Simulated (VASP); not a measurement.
CdSe: single point with r2SCAN

CdSe:

```
Cd Se
1.0
     0.00000    3.05000    3.05000
     3.05000    0.00000    3.05000
     3.05000    3.05000    0.00000
Cd Se
1 1
Cartesian
  0.0000 0.0000 0.0000
  1.5250 1.5250 1.5250
```

```
Program             : VASP 6.6.1
Task                : single point
Functional          : r2SCAN
Potentials or basis : VASP PAW PBE potentials, release 64 (Cd, Se)
Cutoff              : 550 eV
k mesh              : 6 × 6 × 6
Occupations         : gaussian, width 0.1 eV
Spin                : no spin polarisation
```

```yaml
Pressure: 1.1 GPa
Band_gap_on_the_k_mesh: 1.07 eV
```

Levels at points of the mesh, in eV from the valence-band top:
```csv
k point,band 5,band 6,band 7,band 8,band 9,band 10,band 11,band 12,band 13,band 14
"(0.00, 0.00, 0.00)",-7.75,-7.75,0.00,0.00,0.00,1.07,6.47,6.47,6.47,10.29
"(0.50, 0.00, 0.00)",-7.72,-7.45,-4.38,-0.75,-0.75,2.85,6.92,6.92,7.79,10.56
"(0.50, 0.50, 0.00)",-7.69,-7.38,-4.05,-1.86,-1.86,3.47,4.15,9.65,10.91,10.91
```

Run time: 49 s on 1 thread of Intel Xeon 8481C, on a shared host, peak memory 0.22 GiB.

Caveat: the PAW data sets were made with another functional, which shifts forces and pressure a little.
